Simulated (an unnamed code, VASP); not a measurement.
**Li2Ta2O5: VASP beside the unnamed code**

INCAR

```
  ALGO = Normal
  EDIFF = 1E-6
  ENCUT = 880
  GGA = PE
  GGA_COMPAT = False
  ISIF = 2
  ISMEAR = 0
  ISPIN = 2
  LASPH = True
  LCHARG = True
  LELF = True
  LMAXMIX = 4
  LORBIT = 11
  LREAL = False
  LVHAR = True
  LWAVE = False
  MAGMOM = 0 0 1 1 0 0 0 0 0
  NBANDS = 45
  NELM = 200
  PREC = Accurate
  SIGMA = 0.1
```

File KPOINTS:

```
k-points
0
Gamma
  4 4 4
```

File POSCAR:

```
Li2Ta2O5
1.0
    5.5888102754      0.0000000000      0.0000000000
    0.0000000000      5.5888102754      0.0000000000
    0.0000000000      0.0000000000      3.8811844435
Li Ta O
2 2 5
Direct
    0.5000000000      0.0000000000      0.5000000000
    0.0000000000      0.5000000000      0.5000000000
    0.0000000000      0.0000000000      0.0000000000
    0.5000000000      0.5000000000      0.0000000000
    0.0000000000      0.0000000000      0.5000000000
    0.2534587775      0.2534587775      0.0000000000
    0.7465412225      0.7465412225      0.0000000000
    0.2534587775      0.7465412225      0.0000000000
    0.7465412225      0.2534587775      0.0000000000
```

Input for the unnamed code:

```yaml
crystal:
  lattice:
    - [5.5888102754, 0.0, 0.0]
    - [0.0, 5.5888102754, 0.0]
    - [0.0, 0.0, 3.8811844435]
  atoms:
    - { symbol: Li, position: [0.5, 0.0, 0.5] }
    - { symbol: Li, position: [0.0, 0.5, 0.5] }
    - { symbol: Ta, position: [0.0, 0.0, 0.0], spin: 1.0 }
    - { symbol: Ta, position: [0.5, 0.5, 0.0], spin: 1.0 }
    - { symbol: O, position: [0.0, 0.0, 0.5] }
    - { symbol: O, position: [0.2534587775, 0.2534587775, 0.0] }
    - { symbol: O, position: [0.7465412225, 0.7465412225, 0.0] }
    - { symbol: O, position: [0.2534587775, 0.7465412225, 0.0] }
    - { symbol: O, position: [0.7465412225, 0.2534587775, 0.0] }
basis:
  ecutwfc: 420
kpoints:
  mp_grid: { grid: [4, 4, 4] }
hamiltonian:
  xc: pbe
scf:
  occupations: { method: gaussian, width: 0.1 }
  lower_state_search: "off"
output:
  forces: true
  stress: true
  eigenvalues: true
  populations: true
magnetization:
  spin_polarized: true
```

Change from the starting cell: ordered vacancies on the anion sites of perovskite (P4/mmm, No. 123).

Alike in both runs: task single point; functional PBE; k mesh 4 × 4 × 4; occupations gaussian, width 0.1 eV; collinear spin.

```csv
,VASP,unnamed code
version,VASP 6.6.1,unnamed code
potentials or method,"VASP PAW PBE potentials, release 64 (Li_sv, Ta_sv_GW, O)","scalar-relativistic, plane waves, PAW"
plane-wave cutoff (eV),880,420
valence electrons in the cell,62,62
```

|  | VASP | unnamed code | unnamed code less VASP |
| --- | --- | --- | --- |
| gap on the k mesh at the Fermi level (eV) | none | none | - |
| pressure (GPa) | 0.3 | 0.1 | -0.24 |
| traceless stress, the component that is largest in VASP (GPa) | -1.16 | -1.07 | +0.097 |
| rms of the force components (eV/Å) | 0.102 | 0.106 | +0.0039 |
| net moment per atom (μB) | 0.00 | 0.00 | 0.000 |

Atom by atom the forces differ by 0.004 eV/Å (rms over components). A gap of «none» marks a metal or a gap that the smearing closes. The functional is the same, so the differences come from potentials, cutoffs and numerics. The unnamed code's warnings: seeded moment not kept.

The k mesh is coarse, so the values compare programs but aren't converged. Neither program's run includes spin-orbit coupling.

How long it took:

- unnamed code: 43 s of wall time on 1 thread of an Arm Neoverse N1, started by `dft run input.yaml --threads 1 --pin off --max-ram 2560MiB --backend cpu --events-out ev --progress --plain --runs-dir out`.

Each run was timed once on a shared host, so it is rough. A run may also have computed things that aren't shown. The unnamed code was a development build.
